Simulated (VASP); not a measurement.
Input of a VASP 6.6.1 run:

Contents of INCAR:

```
SYSTEM = W3C
PREC = Accurate
ENCUT = 520
EDIFF = 1E-6
ISMEAR = -4
SIGMA = 0.1
LREAL = .False.
LASPH = .True.
NELM = 120
ALGO = Normal
ISIF = 2
LWAVE = .False.
LCHARG = .False.
LDIPOL = .True.
IDIPOL = 3
DIPOL = 0.5 0.5 0.364
GGA = PE
IVDW = 12
NBANDS = 31
GGA_COMPAT = .False.
NELMDL = -8
```

File KPOINTS:

```
Automatic mesh
0
Gamma
  9 9 1
  0 0 0
```

The input POSCAR:

```
W3C
1.0
    2.8547213223      0.0000000000      0.0000000000
   -1.4273606611      2.4722611858      0.0000000000
    0.0000000000      0.0000000000     20.1973423164
W C
3 1
Direct
    0.6666666667      0.3333333334      0.1980458586
    0.3333333333      0.6666666666      0.3143385340
    0.0000000000      0.0000000000      0.4306181566
    0.3333333333      0.1666666667      0.5120367618
```

Potentials or basis: VASP PAW PBE potentials, release 64 (W_sv, C).

Run with:

```console
$ cat potpaw_PBE.64/W_sv/POTCAR potpaw_PBE.64/C/POTCAR > POTCAR
$ mpirun -np 1 vasp_std > vasp.out
```

**Question.** Estimate the band gap on the k mesh.

**Answer.** Zero (bands 23 and 24 overlap by 0.78 eV).

**Question.** Predict the largest force.

**Answer.** 2.140 eV/Å.

**Question.** What does it give for the dispersion energy per atom?

**Answer.** -0.390 eV.

Forces on the atoms (eV/Å):
```
W    0.049  0.028 -0.046
W    0.076  0.044  0.268
W   -1.834 -1.059 -0.306
C    1.709  0.987  0.084
```

Caveat: three body term missing; spin-orbit coupling is left out, which moves the levels of the heavy elements; tetrahedron occupations give inexact forces and stress in metals.

The PBE+D3(BJ) single point behind this (4 atoms in its input) took 5.7 min on one MPI rank of Intel Xeon 8481C. The host was shared with other jobs, which can slow a run.
